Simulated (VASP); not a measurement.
# GaN (Fm-3m) in VASP: elastic constants with LDA

Aim: the elastic constants of GaN with LDA.

Program: VASP 6.6.1. These are calculated values, not measurements. Logs are shortened: lines on timing, memory, paths and dates and some standing lists are left out, and cuts for length are marked.

### 1 The cell of the first run

Symmetry: Fm-3m, No. 225, cubic system. Conventional cell: a = 4.107 Å, b = 4.107 Å, c = 4.107 Å, α = 90.00°, β = 90.00°, γ = 90.00°. Ga (site symmetry m-3m) has 6 N at 2.05 Å within 2.7 Å. Within 2.7 Å of N (site symmetry m-3m) lie 6 Ga at 2.05 Å.

### 2 Elastic constants, LDA

The input, INCAR:

```
PREC = Accurate ; ENCUT = 600
EDIFF = 1E-8 ; ISMEAR = 0
SIGMA = 0.01 ; LREAL = F
LASPH = T ; NELM = 60
ALGO = Normal ; ISIF = 3
LWAVE = F ; LCHARG = T
NBANDS = 16 ; IBRION = 6
NFREE = 2 ; POTIM = 0.015
NSW = 1
```

The input, KPOINTS:

```
regular mesh
0
Gamma
  12 12 12
```

The input, POSCAR:

```
GaN
1.0
    0.0000000000      2.0535000000      2.0535000000
    2.0535000000      0.0000000000      2.0535000000
    2.0535000000      2.0535000000      0.0000000000
Ga N
1 1
Direct
    0.0000000000      0.0000000000      0.0000000000
    0.5000000000      0.5000000000      0.5000000000
```

Potentials or basis: VASP PAW LDA potentials, release 64 (Ga_d, N).

Command:

```
> cat potpaw_LDA.64/Ga_d/POTCAR potpaw_LDA.64/N/POTCAR > POTCAR
> mpirun -np 1 vasp_std > vasp.out
```

OUTCAR:

```text
PREC = Accurate
   ENCUT = 600
   EDIFF = 1E-8
   ISMEAR = 0
   LREAL = F
   LASPH = T
   NELM = 60
   ISIF = 3
   IBRION = 6
   NFREE = 2
   POTIM = 0.015
   NSW = 1

 ion  position               nearest neighbor table
   1  0.000  0.000  0.000-   2 2.05   2 2.05   2 2.05   2 2.05   2 2.05   2 2.05
   2  0.500  0.500  0.500-   1 2.05   1 2.05   1 2.05   1 2.05   1 2.05   1 2.05

  LATTYP: Found a face centered cubic cell.
 ALAT       =     4.1070000000

  Lattice vectors:

 A1 = (   0.0000000000,   2.0535000000,   2.0535000000)
 A2 = (   2.0535000000,   0.0000000000,   2.0535000000)
 A3 = (   2.0535000000,   2.0535000000,   0.0000000000)

Analysis of symmetry for initial positions (statically):
=====================================================================
 Subroutine PRICEL returns:
 Original cell was already a primitive cell.

 Routine SETGRP: Setting up the symmetry group for a
 face centered cubic supercell.

 Subroutine GETGRP returns: Found 48 space group operations
 (whereof 48 operations were pure point group operations)
 out of a pool of 48 trial point group operations.

The static configuration has the point symmetry O_h .

Analysis of symmetry for dynamics (positions and initial velocities):
=====================================================================
 Subroutine PRICEL returns:
 Original cell was already a primitive cell.

 Routine SETGRP: Setting up the symmetry group for a
 face centered cubic supercell.

 Subroutine GETGRP returns: Found 48 space group operations
 (whereof 48 operations were pure point group operations)
 out of a pool of 48 trial point group operations.

The dynamic configuration has the point symmetry O_h .

 Subroutine INISYM returns: Found 48 space group operations
 (whereof 48 operations are pure point group operations),
 and found     1 'primitive' translations

----------------------------------------------------------------------------------------

                                     Primitive cell

  volume of cell :      17.3187

  direct lattice vectors                    reciprocal lattice vectors
     0.000000000  2.053500000  2.053500000    -0.243486730  0.243486730  0.243486730
     2.053500000  0.000000000  2.053500000     0.243486730 -0.243486730  0.243486730
     2.053500000  2.053500000  0.000000000     0.243486730  0.243486730 -0.243486730

  length of vectors
     2.904087550  2.904087550  2.904087550     0.421731387  0.421731387  0.421731387

  position of ions in fractional coordinates (direct lattice)
     0.000000000  0.000000000  0.000000000
     0.500000000  0.500000000  0.500000000

  ion indices of the primitive-cell ions
   primitive index   ion index
                 1           1
                 2           2

----------------------------------------------------------------------------------------

 KPOINTS: regular mesh

Automatic generation of k-mesh.
 Grid dimensions read from file:
 generate k-points for:   12   12   12

 Generating k-lattice:

  Cartesian coordinates                     Fractional coordinates (reciprocal lattice)
    -0.020290561  0.020290561  0.020290561     0.083333333  0.000000000  0.000000000
     0.020290561 -0.020290561  0.020290561     0.000000000  0.083333333  0.000000000
     0.020290561  0.020290561 -0.020290561     0.000000000  0.000000000  0.083333333

  Length of vectors
     0.035144282  0.035144282  0.035144282

  Shift w.r.t. Gamma in fractional coordinates (k-lattice)
     0.000000000  0.000000000  0.000000000

 Subroutine IBZKPT returns following result:
 ===========================================

 Found     72 irreducible k-points:

 Following reciprocal coordinates:
            Coordinates               Weight
  0.000000  0.000000  0.000000      1.000000
  0.083333  0.000000  0.000000      8.000000
  0.166667  0.000000  0.000000      8.000000
  0.250000  0.000000  0.000000      8.000000
[... 47 lines left out ...]
   POTIM  = 0.0150    time-step for ionic-motion
   TEBEG  =    0.0;   TEEND  =   0.0 temperature during run
   PSTRESS=    0.0 pullay stress
   NELECT =      18.0000    total number of electrons
   NUPDOWN=      -1.0000    fix difference up-down
   EMIN   =  10.00;   EMAX   =-10.00  energy-range for DOS
   EFERMI =   0.00;   METHOD = LEGACY
   ISMEAR =     0;   SIGMA  =   0.01  broadening in eV -4-tet -1-fermi 0-gaus
   EFERMI_NEDOS =   21; number of points for ismear=-14 and -15
   IALGO  =     38    algorithm
   IMIX   =      4    mixing-type and parameters
     AMIX     =   0.40;   BMIX     =  1.00
     AMIX_MAG =   1.60;   BMIX_MAG =  1.00
  volume/ion in A,a.u.               =       8.66        58.44
  Fermi-wavevector in a.u.,A,eV,Ry     =   1.658292  3.133717 37.415093  2.749932
  Thomas-Fermi vector in A             =   2.745898
   LORBIT       =      0    0 simple, 1 ext, 2 COOP (PROOUT), +10 PAW based schemes
   GGA     = CA    functional components
   LHFCALC =     F    Hartree Fock is set to
   AEXX    =    0.0000 exact exchange contribution
   IVDW    =     0    specifies the selected vdW correction
   LEPSILON=     F    determine dielectric tensor
   LRPA    =     F    only Hartree local field effects (RPA)
 finite differences with symmetry
 non-spin polarized calculation
 Gauss-broadening in eV      SIGMA  =   0.01
  energy-cutoff  :      600.00
  volume of cell :       17.32
 maximum number of plane-waves:       604
   NGX = 11   NGY = 11   NGZ = 11

--------------------------------------- Ionic step        1  -------------------------------------------

 number of electron      17.9999998 magnetization

 Free energy of the ion-electron system (eV)
  ---------------------------------------------------
  ext. energy  EPLUGINS =         0.00000000
  ---------------------------------------------------
  free energy    TOTEN  =       -13.02972837 eV

  energy without entropy =      -13.02972837  energy(sigma->0) =      -13.02972837

------------------------ aborting loop because EDIFF is reached ----------------------------------------

  FORCE on cell =-STRESS in cart. coord.  units (eV):
  Direction    XX          YY          ZZ          XY          YZ          ZX
  --------------------------------------------------------------------------------------
  -------------------------------------------------------------------------------------
  Total        1.8128661      1.8128661      1.8128661     -0.0000000     -0.0000000     -0.0000000
  in kB      167.7112518    167.7112518    167.7112518     -0.0000000     -0.0000000     -0.0000000
  external PRESSURE =     167.7112518 kB  Pullay stress =       0.0000000 kB
[... 89 lines left out ...]
  FREE ENERGIE OF THE ION-ELECTRON SYSTEM (eV)
  ---------------------------------------------------
  free  energy   TOTEN  =       -12.9958012017 eV

  energy  without entropy=      -12.9958012017  energy(sigma->0) =      -12.99580120

[... ionic steps 4 to 14 ...]

--------------------------------------- Ionic step       15  -------------------------------------------

 number of electron      18.0000000 magnetization

------------------------ aborting loop because EDIFF is reached ----------------------------------------
[... 67 lines left out ...]
--------------------------------------- Ionic step       17  -------------------------------------------

 number of electron      17.9999998 magnetization

 Free energy of the ion-electron system (eV)
  ---------------------------------------------------
  ext. energy  EPLUGINS =         0.00000000
  ---------------------------------------------------
  free energy    TOTEN  =       -13.02917556 eV

  energy without entropy =      -13.02917556  energy(sigma->0) =      -13.02917556

 E-fermi :   8.9752     XC(G=0): -13.9806

 val. band max:        8.8193796140   @ k =   0.0000  -0.1667   0.1667
 cond. band min:       9.7961913591   @ k =   0.5000   0.5000   0.0000
 fundamental gap:      0.9768117451
 Fermi energy:         8.9751935536

 k-point     1 :       0.0000    0.0000    0.0000
  band No.  band energies     occupation
      1      -9.2939      2.00000
      2      -5.2753      2.00000
      3      -5.2753      2.00000
      4      -5.2751      2.00000
      5      -5.1531      2.00000
      6      -5.1526      2.00000
[... 433 lines left out ...]
      3      -5.4116      2.00000
      4      -5.2154      2.00000
      5      -4.9972      2.00000
      6      -4.1289      2.00000
[... 8 lines left out ...]
     15      30.4750      0.00000
     16      30.9515      0.00000

 [... further k-points ...]

------------------------ aborting loop because EDIFF is reached ----------------------------------------

  FORCE on cell =-STRESS in cart. coord.  units (eV):
  Direction    XX          YY          ZZ          XY          YZ          ZX
  --------------------------------------------------------------------------------------
  -------------------------------------------------------------------------------------
  Total        1.8290145      1.8129579      1.8129579     -0.0000000      0.0000000      0.0000000
  in kB      169.2051671    167.7197429    167.7197429     -0.0000000      0.0000000      0.0000000
  external PRESSURE =     168.2148843 kB  Pullay stress =       0.0000000 kB
[... 17 lines left out ...]
  FREE ENERGIE OF THE ION-ELECTRON SYSTEM (eV)
  ---------------------------------------------------
  free  energy   TOTEN  =       -13.0291755649 eV

  energy  without entropy=      -13.0291755649  energy(sigma->0) =      -13.02917556

 INTERNAL STRAIN TENSORS FROM STRAINED CELLS
 ============================================

 INTERNAL STRAIN TENSOR FOR ION    1 for displacements in x,y,z  (eV/Angst):
          X           Y           Z          XY          YZ          ZX
  --------------------------------------------------------------------------------
  x     0.00000    -0.00000    -0.00000    -0.00000     0.00000     0.00000
  y     0.00000    -0.00000     0.00000     0.00000     0.00000     0.00000
  z     0.00000     0.00000     0.00000     0.00000    -0.00000    -0.00000

 INTERNAL STRAIN TENSORS FROM DISPLACED ATOMS
 ============================================

 INTERNAL STRAIN TENSOR FOR ION    1 for displacements in x,y,z  (eV/Angst):
          X           Y           Z          XY          YZ          ZX
  --------------------------------------------------------------------------------
  x     0.00000     0.00000     0.00000     0.00000     0.00000     0.00000
  y     0.00000     0.00000     0.00000     0.00000     0.00000     0.00000
  z     0.00000     0.00000     0.00000     0.00000     0.00000     0.00000

 INTERNAL STRAIN TENSOR FOR ION    2 for displacements in x,y,z  (eV/Angst):
          X           Y           Z          XY          YZ          ZX
  --------------------------------------------------------------------------------
  x     0.00000     0.00000     0.00000     0.00000     0.00000     0.00000
  y     0.00000     0.00000     0.00000     0.00000     0.00000     0.00000
  z     0.00000     0.00000     0.00000     0.00000     0.00000     0.00000

 Eigenvectors and eigenvalues of the dynamical matrix
 ----------------------------------------------------

   1 f  =   10.152547 THz    63.790333 2PiTHz  338.652508 cm-1    41.987541 meV
             X         Y         Z           dx          dy          dz
      0.000000  0.000000  0.000000    -0.225780   -0.340568   -0.000000
      2.053500  2.053500  2.053500     0.504322    0.760721    0.000000
[... 21 lines left out ...]
   6 f/i=    0.003607 THz     0.022663 2PiTHz    0.120313 cm-1     0.014917 meV
             X         Y         Z           dx          dy          dz
      0.000000  0.000000  0.000000     0.886564   -0.168707    0.136307
      2.053500  2.053500  2.053500     0.396906   -0.075529    0.061023

--------------------------------------------------------------------------------------------------------

 ELASTIC MODULI CONTR FROM IONIC RELAXATION (kBar)
 Direction    XX          YY          ZZ          XY          YZ          ZX
 --------------------------------------------------------------------------------
 XX           0.0000      0.0000      0.0000      0.0000      0.0000      0.0000
 YY           0.0000      0.0000      0.0000      0.0000      0.0000      0.0000
 ZZ           0.0000      0.0000      0.0000      0.0000      0.0000      0.0000
 XY           0.0000      0.0000      0.0000      0.0000      0.0000      0.0000
 YZ           0.0000      0.0000      0.0000      0.0000      0.0000      0.0000
 ZX           0.0000      0.0000      0.0000      0.0000      0.0000      0.0000
 --------------------------------------------------------------------------------

 TOTAL ELASTIC MODULI (kBar)
 Direction    XX          YY          ZZ          XY          YZ          ZX
 --------------------------------------------------------------------------------
 XX        5066.7172   2056.6689   2056.6689     -0.0000      0.0000      0.0000
 YY        2056.6689   5066.7172   2056.6689     -0.0000     -0.0000     -0.0000
 ZZ        2056.6689   2056.6689   5066.7172      0.0000     -0.0000      0.0000
 XY          -0.0000     -0.0000      0.0000   2432.1842      0.0000     -0.0000
 YZ           0.0000     -0.0000     -0.0000      0.0000   2432.1842     -0.0000
 ZX           0.0000     -0.0000      0.0000     -0.0000     -0.0000   2432.1842
 --------------------------------------------------------------------------------
```

It took 4.6 min on 1 thread of Intel Xeon 6975P-C (Granite Rapids), shared host; peak memory 0.37 GiB.

What came out:

* Elastic constants C11, C12, C44: 523, 222, 243 GPa
* Voigt bulk modulus: 323 GPa
* Highest phonon frequency at Γ, LO-TO splitting left out: 339 cm⁻¹

Phonon frequencies in cm⁻¹ (negative: imaginary):
```csv
q point,frequencies
"(0.000, 0.000, 0.000)",0 0 0 339 339 339
```

Elastic tensor in Voigt notation (GPa, in the Cartesian axes of the cell as first typed):
```
523 222 222   0   0   0
222 523 222   0   0   0
222 222 523   0   0   0
  0   0   0 243   0   0
  0   0   0   0 243   0
  0   0   0   0   0 243
```

Clamped-ion elastic tensor (GPa):
```
523 222 222   0   0   0
222 523 222   0   0   0
222 222 523   0   0   0
  0   0   0 243   0   0
  0   0   0   0 243   0
  0   0   0   0   0 243
```

Note on the elastic constants: the cell is under a pressure of 16.8 GPa, the mean of the first three numbers on OUTCAR's first "in kB" line. By convention, VASP's IBRION = 6 tables give the curvature of the energy in logarithmic strain, while the moduli and stability follow from the slopes of stress against strain. In a stressed cell the two differ by the pressure in the nine constants of the upper-left block (C11, C12, …, C33). So 16.8 GPa was added to those nine, and the others, such as C44, are unchanged. That makes C11 523 GPa in place of 507, and the Voigt bulk modulus 323 GPa in place of 306. The table in the OUTCAR excerpt is as VASP printed it.

Caveat: the cell is under stress, which shifts elastic constants.
